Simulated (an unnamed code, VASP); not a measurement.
# LiF: VASP beside the unnamed code

```xyz
16
Lattice="5.6878 0.0000 0.0000 0.0000 5.6878 0.0000 0.0000 0.0000 4.9674" Properties=species:S:1:pos:R:3 pbc="T T T"
Li    3.6457    4.8860    4.6242
Li    3.6457    0.8018    2.1405
Li    2.0421    4.8860    2.1405
Li    2.0421    0.8018    4.6242
Li    0.8018    2.0421    2.8269
Li    4.8860    3.6457    2.8269
Li    0.8018    3.6457    0.3432
Li    4.8860    2.0421    0.3432
F     3.6457    4.8860    2.8269
F     2.0421    0.8018    2.8269
F     3.6457    0.8018    0.3432
F     2.0421    4.8860    0.3432
F     0.8018    2.0421    4.6242
F     0.8018    3.6457    2.1405
F     4.8860    2.0421    2.1405
F     4.8860    3.6457    4.6242
```

Alike in both runs: task single point; functional PBE; k mesh 4 × 4 × 4; occupations gaussian, width 0.1 eV; no spin polarisation.

|  | VASP | unnamed code |
| --- | --- | --- |
| version | VASP 6.6.1 | unnamed code |
| potentials or method | VASP PAW PBE potentials, release 64 (Li_sv, F) | scalar-relativistic, plane waves, PAW |
| plane-wave cutoff (eV) | 520 | 420 |
| valence electrons in the cell | 80 | 80 |

|  | VASP | unnamed code | unnamed code less VASP |
| --- | --- | --- | --- |
| gap on the k mesh at the Fermi level (eV) | 6.98 | 7.00 | +0.018 |
| least direct gap on the mesh (eV) | 6.98 | 7.00 | +0.018 |
| rms of the force components (eV/Å) | 0.604 | 0.597 | -0.0071 |

Atom by atom the forces differ by 0.009 eV/Å (rms over components). With one functional, cell and mesh, what is left measures potentials, basis and numerics.

Noted on VASP's run: the cutoff is under 1.25 times that of the potentials, so the pressure is a little rough.

How long it took:

|  | VASP | unnamed code |
| --- | --- | --- |
| wall time | not given | 8.8 s |
| run on | 1 core | 1 thread |
| processor | Intel Xeon 6975P-C (Granite Rapids) | Arm Neoverse V1 |
| launch command | `mpirun -np 1 vasp_std > vasp.out` | `dft run input.yaml --threads 1 --pin off --max-ram 2560MiB --backend cpu --events-out ev --progress --plain --runs-dir out` |

Each time is that of a single run on a shared host, so it is rough. A run may also have computed things that aren't shown. The unnamed code was a development build. These times show the scale of the cost.
